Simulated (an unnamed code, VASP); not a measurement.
## Cr: VASP beside the unnamed code

File INCAR:

```
SYSTEM = Cr
  ALGO = Fast
  EDIFF = 1E-6
  ENCUT = 520
  GGA = PE
  ISIF = 2
  ISMEAR = 0
  LASPH = .TRUE.
  LCHARG = .FALSE.
  LREAL = .FALSE.
  LWAVE = .FALSE.
  NBANDS = 12
  NELM = 100
  PREC = Accurate
  SIGMA = 0.15
```

KPOINTS

```
k-points
0
G
  24 24 24
  0 0 0
```

POSCAR

```
Cr
1.0
   -1.4419500000      1.4491597500      1.4491597500
    1.4419500000     -1.4347402500      1.4347402500
    1.4419500000      1.4347402500     -1.4347402500
Cr
1
Direct
    0.0000000000      0.0000000000      0.0000000000
```

Input for the unnamed code:

```yaml
crystal:
  lattice:
    - [-1.44195, 1.44915975, 1.44915975]
    - [1.44195, -1.43474025, 1.43474025]
    - [1.44195, 1.43474025, -1.43474025]
  atoms:
    - { symbol: Cr, position: [0.0, 0.0, 0.0] }
basis:
  ecutwfc: 420
kpoints:
  mp_grid: { grid: [24, 24, 24] }
hamiltonian:
  xc: pbe
scf:
  occupations: { method: gaussian, width: 0.15 }
output:
  forces: true
  stress: true
  eigenvalues: true
```

Change from the starting cell: strain +0.0100 x Voigt [0, 0, 0, 1, 0, 0], atoms carried along.

Alike in both runs: task single point; functional PBE; k mesh 24 × 24 × 24; occupations gaussian, width 0.15 eV; no spin polarisation.

```csv
,VASP,unnamed code
version,VASP 6.6.1,unnamed code
potentials or method,"VASP PAW PBE potentials, release 64 (Cr_pv)","scalar-relativistic, plane waves, PAW"
plane-wave cutoff (eV),520,420
valence electrons in the cell,12,14
```

```tsv
	VASP	unnamed code	unnamed code less VASP
gap on the k mesh at the Fermi level (eV)	none	none	-
pressure (GPa)	-9.3	-8.9	+0.42
traceless stress, the component that is largest in VASP (GPa)	-0.89	-0.91	-0.021
```

A gap of «none» marks a metal or a gap that the smearing closes. VASP's potentials hold 12 valence electrons a cell and the unnamed code's 14, so a difference there can come from the potentials and not from the codes.

Cost of the runs:

|  | VASP | unnamed code |
| --- | --- | --- |
| wall time | not given | 12 s |
| run on | 1 core | 1 thread |
| processor | AMD EPYC 9R45 (Zen 5) | Arm Neoverse V2 |
| launch command | `mpirun -np 1 vasp_std > vasp.out` | `dft run input.yaml --threads 1 --pin off --max-ram 2560MiB --backend cpu --events-out ev --progress --plain --runs-dir out` |

Each time is that of a single run on a host shared with other jobs, which can slow it. A run may also have computed things that aren't shown. The unnamed code was a development build.
